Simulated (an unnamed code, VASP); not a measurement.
Li2S: VASP beside the unnamed code

```
CELL_PARAMETERS angstrom
0.00000 2.85250 2.85250
2.85250 0.00000 2.85250
2.85250 2.85250 0.00000
ATOMIC_POSITIONS crystal
Li 0.25000 0.25000 0.25000
Li 0.75000 0.75000 0.75000
S 0.00000 0.00000 0.00000
```

Alike in both runs: functional PBE; k mesh 5 × 5 × 5; occupations fermi-dirac, width 0.0115 eV; no spin polarisation.

The unnamed code relaxed the structure, and its values are those at the end. VASP's run is a single point on that final structure, the one shown.

|  | VASP | unnamed code |
| --- | --- | --- |
| version | VASP 6.6.1 | unnamed code |
| potentials or method | VASP PAW PBE potentials, release 64 (Li_sv, S), cutoff 750 eV | PAW plane waves |
| valence electrons in the cell | 12 | 12 |

The unnamed code gave:

| Quantity | Value |
| --- | --- |
| gap on the k mesh at the Fermi level (eV) | 3.68 |
| pressure (GPa) | 0.0 |

Q: Estimate VASP's values.

A: gap on the k mesh at the Fermi level (eV): 3.68; pressure (GPa): -0.1.

The functional is the same, so the differences come from potentials, cutoffs and numerics.
